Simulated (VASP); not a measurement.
# MgN2O in VASP: notebook

The runs below take MgN2O through single point, with PBE+D3(BJ).

All numbers are computed with VASP 6.6.1; they aren't measurements. Logs are shortened: lines on timing, memory, paths and dates and some standing lists are left out, and cuts for length are marked.

**1. The cell of the first run**

The cell holds a slab with vacuum, 4 atoms: a = 3.295 Å, b = 3.295 Å, c = 18.800 Å, α = 90.00°, β = 90.00°, γ = 120.00°.

**2. Single point, PBE+D3(BJ)**

Contents of INCAR:

```
SYSTEM = MgN2O
PREC = Accurate ; ENCUT = 520
EDIFF = 1E-6 ; ISMEAR = 0
SIGMA = 0.05 ; LREAL = .FALSE.
LASPH = .TRUE. ; NELM = 120
ALGO = Normal ; ISIF = 2
LWAVE = .FALSE. ; LCHARG = .FALSE.
LDIPOL = .TRUE. ; IDIPOL = 3
DIPOL = 0.5 0.5 0.326 ; GGA = PE
IVDW = 12 ; NBANDS = 17
GGA_COMPAT = .FALSE. ; NELMDL = -8
```

Contents of KPOINTS:

```
Automatic mesh
0
G
  9 9 1
  0 0 0
```

Contents of POSCAR:

```
MgN2O
1.0
    3.2945171183      0.0000000000      0.0000000000
   -1.6472585592      2.8531355176      0.0000000000
    0.0000000000      0.0000000000     18.8000000000
Mg O N
1 1 2
Direct
    0.3333333333      0.6666666667      0.2127659574
    0.6666666667      0.3333333333      0.2127659574
    0.6666666667      0.8333333333      0.4095744681
    0.6666666667      0.8333333333      0.4680851064
```

Potentials or basis: VASP PAW PBE potentials, release 64 (Mg, O, N).

The run is started by

```bash
$ cat potpaw_PBE.64/Mg/POTCAR potpaw_PBE.64/O/POTCAR potpaw_PBE.64/N/POTCAR > POTCAR
$ mpirun -np 1 vasp_std > vasp.out
```

OUTCAR:

```text
SYSTEM = MgN2O
   PREC = Accurate
   ENCUT = 520
   EDIFF = 1E-6
   ISMEAR = 0
   LREAL = .FALSE.
   LASPH = .TRUE.
   NELM = 120
   ISIF = 2
   GGA = PE
   IVDW = 12
   NELMDL = -8
 IVDW          = 12

 ion  position               nearest neighbor table
   1  0.333  0.667  0.213-   2 1.90   2 1.90   2 1.90
   2  0.667  0.333  0.213-   1 1.90   1 1.90   1 1.90
   3  0.667  0.833  0.410-   4 1.10
   4  0.667  0.833  0.468-   3 1.10

  LATTYP: Found a hexagonal cell.
 ALAT       =     3.2945171183
 C/A-ratio  =     5.7064508469

  Lattice vectors:

 A1 = (   3.2945171183,   0.0000000000,   0.0000000000)
 A2 = (  -1.6472585592,   2.8531355176,   0.0000000000)
 A3 = (   0.0000000000,   0.0000000000,  18.8000000000)

Analysis of symmetry for initial positions (statically):
=====================================================================
 Subroutine PRICEL returns:
 Original cell was already a primitive cell.

 Routine SETGRP: Setting up the symmetry group for a
 hexagonal supercell.

 Subroutine GETGRP returns: Found  2 space group operations
 (whereof  2 operations were pure point group operations)
 out of a pool of 24 trial point group operations.

The static configuration has the point symmetry C_1h.

Analysis of symmetry for dynamics (positions and initial velocities):
=====================================================================
 Subroutine PRICEL returns:
 Original cell was already a primitive cell.

 Routine SETGRP: Setting up the symmetry group for a
 hexagonal supercell.

 Subroutine GETGRP returns: Found  2 space group operations
 (whereof  2 operations were pure point group operations)
 out of a pool of 24 trial point group operations.

The dynamic configuration has the point symmetry C_1h.

 Subroutine INISYM returns: Found  2 space group operations
 (whereof  2 operations are pure point group operations),
 and found     1 'primitive' translations

----------------------------------------------------------------------------------------

                                     Primitive cell

  volume of cell :     176.7144

  direct lattice vectors                    reciprocal lattice vectors
     3.294517118  0.000000000  0.000000000     0.303534620  0.175245794  0.000000000
    -1.647258559  2.853135518  0.000000000     0.000000000  0.350491589  0.000000000
     0.000000000  0.000000000 18.800000000     0.000000000  0.000000000  0.053191489

  length of vectors
     3.294517118  3.294517118 18.800000000     0.350491589  0.350491589  0.053191489

  position of ions in fractional coordinates (direct lattice)
     0.333333333  0.666666667  0.212765957
     0.666666667  0.333333333  0.212765957
     0.666666667  0.833333333  0.409574468
     0.666666667  0.833333333  0.468085106

  ion indices of the primitive-cell ions
   primitive index   ion index
                 1           1
                 2           2
                 3           3
                 4           4

----------------------------------------------------------------------------------------

 KPOINTS: Automatic mesh

Automatic generation of k-mesh.
 Grid dimensions read from file:
 generate k-points for:    9    9    1

 Generating k-lattice:

  Cartesian coordinates                     Fractional coordinates (reciprocal lattice)
     0.033726069  0.019471755  0.000000000     0.111111111 -0.000000000  0.000000000
     0.000000000  0.038943510  0.000000000     0.000000000  0.111111111  0.000000000
     0.000000000  0.000000000  0.053191489     0.000000000  0.000000000  1.000000000

  Length of vectors
     0.038943510  0.038943510  0.053191489

  Shift w.r.t. Gamma in fractional coordinates (k-lattice)
     0.000000000  0.000000000  0.000000000

 Subroutine IBZKPT returns following result:
 ===========================================

 Found     25 irreducible k-points:

 Following reciprocal coordinates:
            Coordinates               Weight
  0.000000  0.000000  0.000000      1.000000
  0.111111  0.000000  0.000000      2.000000
  0.000000  0.111111  0.000000      4.000000
  0.222222 -0.000000  0.000000      2.000000
  0.000000  0.222222  0.000000      4.000000
  0.333333  0.000000  0.000000      2.000000
[... 16 lines left out ...]
 -0.222222 -0.444444  0.000000      4.000000
  0.444444  0.333333  0.000000      4.000000
   k-points           NKPTS =     25   k-points in BZ     NKDIM =     25   number of bands    NBANDS=     17
   number of dos      NEDOS =    301   number of ions     NIONS =      4
   total plane-waves  NPLWV = 109760
   dimension x,y,z NGX =    28 NGY =   28 NGZ =  140
   dimension x,y,z NGXF=    56 NGYF=   56 NGZF=  280
   ions per type =               1   1   2
   NGX,Y,Z   is equivalent  to a cutoff of  14.13, 14.13, 12.38 a.u.
   NGXF,Y,Z  is equivalent  to a cutoff of  28.26, 28.26, 24.76 a.u.
 SYSTEM =  MgN2O
   PREC   = accura    normal or accurate (medium, high low for compatibility)
   ISTART =      0    job   : 0-new  1-cont  2-samecut
   ICHARG =      2    charge: 1-file 2-atom 10-const
   ISPIN  =      1    spin polarized calculation?
   LNONCOLLINEAR =      F non collinear calculations
   LSORBIT =      F    spin-orbit coupling
   LASPH  =      T    aspherical Exc in radial PAW
   ENCUT  =  520.0 eV  38.22 Ry    6.18 a.u.   6.13  6.13 34.96*2*pi/ulx,y,z
   NELM   =    120;   NELMIN=  2; NELMDL= -8     # of ELM steps
   EDIFF  = 0.1E-05   stopping-criterion for ELM
   LREAL  =      F    real-space projection
   EDIFFG = 0.1E-04   stopping-criterion for IOM
   NSW    =      0    number of steps for IOM
   IBRION =     -1    ionic relax: 0-MD 1-quasi-New 2-CG
   NFREE  =      0    steps in history (QN), initial steepest desc. (CG)
   ISIF   =      2    stress and relaxation
   ISYM   =      2    0-nonsym 1-usesym 2-fastsym
   POTIM  = 0.5000    time-step for ionic-motion
   TEBEG  =    0.0;   TEEND  =   0.0 temperature during run
   PSTRESS=    0.0 pullay stress
   NELECT =      18.0000    total number of electrons
   NUPDOWN=      -1.0000    fix difference up-down
   EMIN   =  10.00;   EMAX   =-10.00  energy-range for DOS
   EFERMI =   0.00;   METHOD = LEGACY
   ISMEAR =     0;   SIGMA  =   0.05  broadening in eV -4-tet -1-fermi 0-gaus
   EFERMI_NEDOS =   21; number of points for ismear=-14 and -15
   IALGO  =     38    algorithm
   IMIX   =      4    mixing-type and parameters
     AMIX     =   0.40;   BMIX     =  1.00
     AMIX_MAG =   1.60;   BMIX_MAG =  1.00
  volume/ion in A,a.u.               =      44.18       298.13
  Fermi-wavevector in a.u.,A,eV,Ry     =   0.764554  1.444798  7.953194  0.584543
  Thomas-Fermi vector in A             =   1.864481
   LORBIT       =      0    0 simple, 1 ext, 2 COOP (PROOUT), +10 PAW based schemes
   GGA     = PE    functional components
   LHFCALC =     F    Hartree Fock is set to
   AEXX    =    0.0000 exact exchange contribution
   IVDW    =    12    specifies the selected vdW correction
   LEPSILON=     F    determine dielectric tensor
   LRPA    =     F    only Hartree local field effects (RPA)
 non-spin polarized calculation
 Gauss-broadening in eV      SIGMA  =   0.05
  energy-cutoff  :      520.00
  volume of cell :      176.71
 maximum number of plane-waves:      4788
 NGX is ok and might be reduce to    28
   NGX = 13   NGY = 13   NGZ = 69

 dipolmoment           0.000000      0.000000     -0.003605 electrons x Angstroem

 number of electron      18.0000001 magnetization

 dipolmoment           0.000000      0.000000      0.000123 electrons x Angstroem

 Free energy of the ion-electron system (eV)
  ---------------------------------------------------
  ext. energy  EPLUGINS =         0.00000000
  ---------------------------------------------------
  free energy    TOTEN  =       -27.54468669 eV

  energy without entropy =      -27.54468669  energy(sigma->0) =      -27.54468669

 E-fermi :  -3.3815     XC(G=0):  -3.5200

 val. band max:       -3.6777414426   @ k =   0.3333   0.3333   0.0000
 cond. band min:      -1.5222519395   @ k =   0.4444  -0.0000   0.0000
 fundamental gap:      2.1554895031
 Fermi energy:        -3.3814698335

 k-point     1 :       0.0000    0.0000    0.0000
  band No.  band energies     occupation
      1     -27.1853      2.00000
      2     -19.0215      2.00000
      3     -12.4537      2.00000
      4      -9.7166      2.00000
      5      -9.7138      2.00000
      6      -9.3334      2.00000
[... 9 lines left out ...]
     16       3.4101      0.00000
     17       4.1749      0.00000

 k-point     2 :       0.1111    0.0000    0.0000
  band No.  band energies     occupation
      1     -27.1670      2.00000
      2     -18.9753      2.00000
      3     -12.4017      2.00000
      4      -9.9883      2.00000
      5      -9.7471      2.00000
      6      -9.1473      2.00000
[... 9 lines left out ...]
     16       3.6379      0.00000
     17       4.4149      0.00000

 k-point     3 :       0.0000    0.1111    0.0000
  band No.  band energies     occupation
      1     -27.1670      2.00000
      2     -18.9754      2.00000
      3     -12.4018      2.00000
      4      -9.9863      2.00000
      5      -9.7492      2.00000
      6      -9.1473      2.00000
[... 9 lines left out ...]
     16       3.6408      0.00000
     17       4.4116      0.00000

 k-point     4 :       0.2222   -0.0000    0.0000
  band No.  band energies     occupation
      1     -27.1199      2.00000
      2     -18.8561      2.00000
      3     -12.2660      2.00000
      4     -10.4190      2.00000
      5      -9.8303      2.00000
      6      -8.9234      2.00000
[... 9 lines left out ...]
     16       4.2599      0.00000
     17       5.0987      0.00000
[... 343 lines left out ...]
      1     -27.0144      2.00000
      2     -18.5829      2.00000
      3     -11.9451      2.00000
      4     -10.8540      2.00000
      5     -10.3414      2.00000
      6      -8.6060      2.00000
[... 9 lines left out ...]
     16       6.3145      0.00000
     17       6.5344      0.00000

 k-point    23 :      -0.2222   -0.4444    0.0000
  band No.  band energies     occupation
      1     -27.0144      2.00000
      2     -18.5829      2.00000
      3     -11.9456      2.00000
      4     -10.8508      2.00000
      5     -10.3441      2.00000
      6      -8.6068      2.00000
[... 9 lines left out ...]
     16       6.1096      0.00000
     17       6.4808      0.00000

 k-point    24 :       0.4444    0.3333    0.0000
  band No.  band energies     occupation
      1     -27.0144      2.00000
      2     -18.5829      2.00000
      3     -11.9454      2.00000
      4     -10.8521      2.00000
      5     -10.3429      2.00000
      6      -8.6066      2.00000
[... 9 lines left out ...]
     16       6.1547      0.00000
     17       6.5287      0.00000

 [... further k-points ...]

------------------------ aborting loop because EDIFF is reached ----------------------------------------

 vacuum level on the upper side and lower side of the slab       (xc-potential included)        -0.113        -0.106

 Edisp (eV)   -0.30893

 E8    (eV) :    -0.1073

  FORCE on cell =-STRESS in cart. coord.  units (eV):
  Direction    XX          YY          ZZ          XY          YZ          ZX
  --------------------------------------------------------------------------------------
  -------------------------------------------------------------------------------------
  Total       0.28409     0.30651     1.98158    -0.01942    -0.00986    -0.01709
  in kB       2.57572     2.77898    17.96597    -0.17603    -0.08944    -0.15491
  external pressure =        7.77 kB  Pullay stress =        0.00 kB

 VOLUME and BASIS-vectors are now :
 -----------------------------------------------------------------------------
  energy-cutoff  :      520.00
  volume of cell :      176.71
      direct lattice vectors                 reciprocal lattice vectors
     3.294517118  0.000000000  0.000000000     0.303534620  0.175245794  0.000000000
    -1.647258559  2.853135518  0.000000000     0.000000000  0.350491589  0.000000000
     0.000000000  0.000000000 18.800000000     0.000000000  0.000000000  0.053191489

 POSITION                                       TOTAL-FORCE (eV/Angst)
 -----------------------------------------------------------------------------------
     -0.00000      1.90209      4.00000         0.005890      0.003401      0.034017
      1.64726      0.95105      4.00000        -0.000031     -0.000018      0.007470
      0.82363      2.37761      7.70000        -0.010107     -0.005835     -2.086842
      0.82363      2.37761      8.80000         0.004248      0.002452      2.045355
 -----------------------------------------------------------------------------------
    total drift:                               -0.000045     -0.000025      0.000305

  FREE ENERGIE OF THE ION-ELECTRON SYSTEM (eV)
  ---------------------------------------------------
  free  energy   TOTEN  =       -27.8536196124 eV

  energy  without entropy=      -27.8536196124  energy(sigma->0) =      -27.85361961

 vacuum level on the upper side and lower side of the slab         1.791         1.792
```

Run time: 3.3 min. Hardware: 1 thread of Intel Xeon (Emerald Rapids), shared host; peak memory 0.36 GiB.

What came out:

| Quantity | Value |
| --- | --- |
| Free energy | -27.8536 eV |
| Largest force | 2.087 eV/Å |
| Band gap on the k mesh | 2.16 eV (least direct gap 2.26 eV) |
| Dispersion energy per atom | -0.077 eV |

Forces on the atoms (eV/Å):
```
Mg   0.006  0.003  0.034
O    0.000  0.000  0.007
N   -0.010 -0.006 -2.087
N    0.004  0.002  2.045
```

Caveat: the standard files for N, O and F lose accuracy on very short bonds.

**3. Single point, PBE+D3(BJ)**

Contents of INCAR:

```
  ALGO = Normal
  DIPOL = 0.5 0.5 0.326
  EDIFF = 1E-6
  ENCUT = 520
  GGA = PE
  GGA_COMPAT = False
  IDIPOL = 3
  ISIF = 2
  ISMEAR = 0
  IVDW = 12
  LASPH = True
  LCHARG = False
  LDIPOL = True
  LREAL = False
  LWAVE = False
  NBANDS = 17
  NELM = 120
  NELMDL = -8
  PREC = Accurate
  SIGMA = 0.05
```

Contents of KPOINTS:

```
k-points
0
Gamma
  9 9 1
```

POSCAR, as its differences from that of step 2:

```diff
@@ -10,3 +10,3 @@
     0.6666666667      0.3333333333      0.2127659574
-    0.6666666667      0.8333333333      0.4095744681
-    0.6666666667      0.8333333333      0.4680851064
+    0.3333333333      1.1666666667      0.4095744681
+    0.3333333333      1.1666666667      0.4680851064
```

Potentials or basis: VASP PAW PBE potentials, release 64 (Mg, O, N).

The run is started by

```bash
$ cat potpaw_PBE.64/Mg/POTCAR potpaw_PBE.64/O/POTCAR potpaw_PBE.64/N/POTCAR > POTCAR
$ mpirun -np 1 vasp_std > vasp.out
```

Run time: 2.8 min. Hardware: 1 thread of Intel Xeon 8481C, shared host; peak memory 0.37 GiB.

Results (log left out):

```
Free energy                : -27.8465 eV
Largest force              : 2.075 eV/Å
Band gap on the k mesh     : 2.15 eV (least direct gap 2.26 eV)
Dispersion energy per atom : -0.077 eV
```

Forces in eV/Å, atoms in the order of the input:
```
Mg  -0.001  0.000  0.018
O    0.011  0.006  0.006
N   -0.017 -0.010 -2.075
N    0.007  0.004  2.052
```

Levels at points of the mesh, in eV from the valence-band top:
```tsv
k point	band 5	band 6	band 7	band 8	band 9	band 10	band 11	band 12	band 13	band 14
(0.00, 0.00, 0.00)	-6.04	-5.66	-0.93	-0.33	-0.33	3.55	3.91	3.91	5.22	5.52
```

Caveat: the standard files for N, O and F lose accuracy on very short bonds.
